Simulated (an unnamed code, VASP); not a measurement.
**One calculation of CaO, two programs**

INCAR

```
ALGO = Normal
EDIFF = 1E-7
EDIFFG = -0.05
ENCUT = 600
IBRION = 2
ISIF = 3
ISMEAR = 0
LASPH = True
LCHARG = False
LREAL = False
LWAVE = False
NELM = 80
NSW = 100
PREC = Accurate
SIGMA = 0.1
```

KPOINTS

```
k-points
0
Gamma
  8 8 8
```

POSCAR

```
CaO
1.0
    0.0000000000      2.4535000000      2.4535000000
    2.4535000000      0.0000000000      2.4535000000
    2.4535000000      2.4535000000      0.0000000000
Ca O
1 1
Direct
    0.0000000000      0.0000000000      0.0000000000
    0.5000000000      0.5000000000      0.5000000000
```

Input for the unnamed code:

```yaml
crystal:
  lattice:
    - [0.0, 2.4535, 2.4535]
    - [2.4535, 0.0, 2.4535]
    - [2.4535, 2.4535, 0.0]
  atoms:
    - { symbol: Ca, position: [0.0, 0.0, 0.0] }
    - { symbol: O, position: [0.5, 0.5, 0.5] }
basis:
  ecutwfc: 420
kpoints:
  mp_grid: { grid: [8, 8, 8] }
hamiltonian:
  xc: lda
  pseudopotentials: { kind: paw, paw: { folder: soft_1 } }
scf:
  occupations: { method: gaussian, width: 0.1 }
output:
  forces: true
  stress: true
  eigenvalues: true
relax:
  adjacent_minimum: "off"
  f_tol: 0.05
  max_steps: 80
  cell: { stress_tol: 0.5 }
```

Alike in both runs: task relaxation of cell and atoms; functional LDA; k mesh 8 × 8 × 8; occupations gaussian, width 0.1 eV; no spin polarisation.

|  | VASP | unnamed code |
| --- | --- | --- |
| version | VASP 6.6.1 | unnamed code |
| potentials or method | VASP PAW LDA potentials, release 64 (Ca_sv, O), cutoff 600 eV | scalar-relativistic, plane waves, PAW |
| valence electrons in the cell | 16 | 16 |

The unnamed code gave:

- gap on the k mesh at the Fermi level, each at its own relaxed structure (eV): 3.45
- relaxed volume (Å³/atom): 13.07
- relaxed cell length with the largest relative difference (Å): 3.332

Question: Estimate VASP's values.

Answer: gap on the k mesh at the Fermi level, each at its own relaxed structure (eV): 3.43; relaxed volume (Å³/atom): 13.12; relaxed cell length with the largest relative difference (Å): 3.336.

LDA's correlation is that of Perdew and Zunger in VASP and of Perdew and Wang (1992) in the unnamed code.

Time and hardware:

- unnamed code: 2 s of wall time on 2 threads of an Intel Xeon 6975P-C (Granite Rapids), started by `dft run input.yaml --threads 2 --pin off --max-ram 6144MiB --backend cpu --events-out ev --progress --plain --runs-dir out`.

Each run was timed once on a host shared with other jobs, which can slow it. The unnamed code's time covers its whole relaxation, of 5 steps. The unnamed code was a development build.
